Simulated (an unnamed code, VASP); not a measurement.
Two plane-wave programs on VH

```
CELL_PARAMETERS angstrom
0.00000 1.96375 1.96375
1.96375 0.00000 1.96375
1.96375 1.96375 0.00000
ATOMIC_POSITIONS crystal
V 0.00000 0.00000 0.00000
H 0.50000 0.50000 0.50000
```

Alike in both runs: task relaxation of cell and atoms; functional r2SCAN; k mesh 16 × 16 × 16; occupations fermi-dirac, width 0.08 eV; no spin polarisation.

|  | VASP | unnamed code |
| --- | --- | --- |
| version | VASP 6.6.1 | unnamed code |
| potentials or method | VASP PAW PBE potentials, release 64 (V_sv, H) | PAW with the unnamed code's default frozen-core files, scalar-relativistic |
| plane-wave cutoff (eV) | 600 | 500 |
| valence electrons in the cell | 14 | 14 |

The unnamed code gave:

| Property | Result |
| --- | --- |
| relaxed volume (Å³/atom) | 7.55 |
| relaxed length of the cell vector where the two differ most in proportion (Å) | 2.774 |

Task: Which values does VASP return?

Result: Relaxed volume (Å³/atom): 7.57; relaxed length of the cell vector where the two differ most in proportion (Å): 2.777.

VASP's potentials were made for PBE, not for r2SCAN.

Noted on VASP's run: the relaxation stopped at its first step, so nothing moved.

Cost of the runs:

|  | VASP | unnamed code |
| --- | --- | --- |
| wall time | not given | 3.9 s |
| run on | 1 core | 1 thread |
| processor | Intel Xeon 8259CL | AMD EPYC 9R45 (Zen 5) |
| launch command | `mpirun -np 1 vasp_std > vasp.out` | `dft run input.yaml --threads 1 --pin off --max-ram 3072MiB --backend cpu --events-out ev --progress --plain --runs-dir out` |

Each run was timed once on a host shared with other jobs, which can slow it. The unnamed code's time covers its whole relaxation, of 4 steps. The unnamed code was a development build.
